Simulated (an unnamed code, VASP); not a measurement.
CrSO: VASP beside the unnamed code

INCAR

```
PREC = Accurate
ENCUT = 520
EDIFF = 1E-6
ISMEAR = 0
SIGMA = 0.01
LREAL = False
LASPH = True
NELM = 60
ALGO = Normal
ISIF = 2
LWAVE = False
LCHARG = False
LDIPOL = True
IDIPOL = 3
DIPOL = 0.5 0.5 0.306
GGA = PE
NBANDS = 19
```

The input KPOINTS:

```
Automatic mesh
0
Gamma
  12 12 1
```

POSCAR

```
CrSO
1.0
    2.8190687190      0.0000000000      0.0000000000
   -1.4095343595      2.4413851257      0.0000000000
    0.0000000000      0.0000000000     29.4349195984
Cr O S
1 1 1
Direct
    0.3333333333      0.6666666667      0.3112973840
    0.6666666667      0.3333333333      0.3471228743
    0.6666666667      0.3333333333      0.2588575996
```

Input for the unnamed code:

```yaml
crystal:
  lattice:
    - [2.819068719, 0.0, 0.0]
    - [-1.4095343595, 2.4413851257, 0.0]
    - [0.0, 0.0, 29.4349195984]
  atoms:
    - { symbol: Cr, position: [0.3333333333, 0.6666666667, 0.311297384] }
    - { symbol: O, position: [0.6666666667, 0.3333333333, 0.3471228743] }
    - { symbol: S, position: [0.6666666667, 0.3333333333, 0.2588575996] }
  periodic: [true, true, false]
kpoints:
  mp_grid: { grid: [12, 12, 1] }
  band_path:
    path: [[0.0, 0.0, 0.0], [0.5, 0.0, 0.0], [0.3333333333, 0.3333333333, 0.0]]
    npoints: 1
hamiltonian:
  xc: pbe
scf:
  occupations: { method: fixed }
  n_extra_bands: 4
output:
  forces: true
  stress: true
  eigenvalues: true
```

Alike in both runs: task single point; functional PBE; k mesh 12 × 12 × 1; no spin polarisation.

|  | VASP | unnamed code |
| --- | --- | --- |
| version | VASP 6.6.1 | unnamed code |
| potentials or method | VASP PAW PBE potentials, release 64 (Cr_pv, O, S) | plane waves, PAW |
| plane-wave cutoff (eV) | 520 | 420 |
| occupations | gaussian, width 0.01 eV | fixed |
| valence electrons in the cell | 24 | 26 |

The unnamed code gave:

- gap on the k mesh at the Fermi level (eV): 0.18
- rms of the force components (eV/Å): 0.170

What did VASP give for the same quantities?

gap on the k mesh at the Fermi level (eV): 0.17; rms of the force components (eV/Å): 0.189.

Atom by atom the forces differ by 0.038 eV/Å (rms over components). VASP's potentials hold 24 valence electrons a cell and the unnamed code's 26, so a difference there can come from the potentials and not from the codes.

Time and hardware:

|  | VASP | unnamed code |
| --- | --- | --- |
| wall time | not given | 5.7 s |
| run on | 1 core | 2 threads |
| processor | Intel Xeon 8259CL | Arm Neoverse V1 |
| launch command | `mpirun -np 1 vasp_std > vasp.out` | `dft run input.yaml --threads 2 --pin off --max-ram 2764MiB --backend cpu --events-out ev --progress --plain --runs-dir out` |

Each run was timed once on a shared host, so it is rough. A time includes anything else that the run computed. The unnamed code was a development build. These times show the scale of the cost.
